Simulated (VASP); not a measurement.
Wanted: the native input for a VASP 6.6.1 run.

- Task: single point
- Functional: PBE
- Potentials or basis: VASP PAW PBE potentials, release 64 (Sn_d, C)
- Cutoff: 600 eV
- k mesh: 5 × 5 × 2
- Occupations: gaussian, width 0.2 eV
- Spin: no spin polarisation
- Dipole correction: no
- Further INCAR settings: ALGO = Normal; EDIFF = 1e-06; NBANDS = 41

The structure of Sn2C lies in POSCAR:

```
Sn2C
1.0
    3.5474449076      0.0000000000      0.0000000000
   -1.7737224538      3.0721774085      0.0000000000
    0.0000000000      0.0000000000     11.5031038978
Sn C
4 2
Direct
    0.3333333333      0.6666666667      0.1579753747
    0.6666666667      0.3333333333      0.8420246253
    0.6666666667      0.3333333333      0.3894083382
    0.3333333333      0.6666666667      0.6105916618
    0.0000000000      0.0000000000      0.0600603392
    0.0000000000      0.0000000000      0.9399396608
```

The input as run:

INCAR

```
PREC = Accurate
ENCUT = 600
EDIFF = 1E-6
ISMEAR = 0
SIGMA = 0.2
LREAL = False
LASPH = True
NELM = 120
ALGO = Normal
ISIF = 2
LWAVE = False
LCHARG = False
GGA = PE
NBANDS = 41
GGA_COMPAT = False
```

KPOINTS

```
regular mesh
0
Gamma
  5 5 2
```

Potentials or basis: VASP PAW PBE potentials, release 64 (Sn_d, C).

Launch:

```bash
$ cat potpaw_PBE.64/Sn_d/POTCAR potpaw_PBE.64/C/POTCAR > POTCAR
$ mpirun -np 1 vasp_std > vasp.out
```

It gave:

- Pressure: -0.1 GPa
- Largest force: 0.048 eV/Å
- Band gap on the k mesh: zero (bands 32 and 33 overlap by 2.90 eV)

Caveat: the k points lie up to 0.41 Å⁻¹ apart, too coarse for converged energies and pressures of a metal; spin-orbit coupling is left out, which moves the levels of the heavy elements.

Run time: 79 s on 1 thread of Intel(R) Xeon(R) Processor (Emerald Rapids), with other jobs on the host, peak memory 0.27 GiB.
